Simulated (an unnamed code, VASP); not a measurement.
One calculation of MgSe, two programs

```
CELL_PARAMETERS angstrom
0.00000 2.96893 2.96893
2.96893 0.00000 2.96893
2.96893 2.96893 0.00000
ATOMIC_POSITIONS crystal
Mg 0.00000 0.00000 0.00000
Se 0.25000 0.25000 0.25000
```

Alike in both runs: task single point; functional PBE; k mesh 4 × 4 × 4; occupations gaussian, width 0.1 eV; no spin polarisation.

|  | VASP | unnamed code |
| --- | --- | --- |
| version | VASP 6.6.1 | unnamed code |
| potentials or method | VASP PAW PBE potentials, release 64 (Mg, Se), cutoff 600 eV | scalar-relativistic, plane waves, PAW |
| valence electrons in the cell | 8 | 26 |

```csv
,VASP,unnamed code,unnamed code less VASP
gap on the k mesh at the Fermi level (eV),2.65,2.66,+0.007
least direct gap on the mesh (eV),2.65,2.66,+0.007
pressure (GPa),1.4,1.5,+0.04
```

VASP's potentials hold 8 valence electrons a cell and the unnamed code's 26, so a difference there can come from the potentials and not from the codes.

The k mesh is coarse, so the values compare programs but aren't converged.

Run times:

|  | VASP | unnamed code |
| --- | --- | --- |
| wall time | not given | 2.6 s |
| run on | 1 core | 1 thread |
| processor | AMD EPYC 7R13 (Zen 3) | not recorded |
| launch command | `mpirun -np 1 vasp_std > vasp.out` | `dft run input.yaml --threads 1 --pin off --max-ram 1331MiB --backend cpu --events-out ev --progress --plain --runs-dir out` |

Each time is that of a single run on a host shared with other jobs, which can slow it. A time includes anything else that the run computed. The unnamed code was a development build.
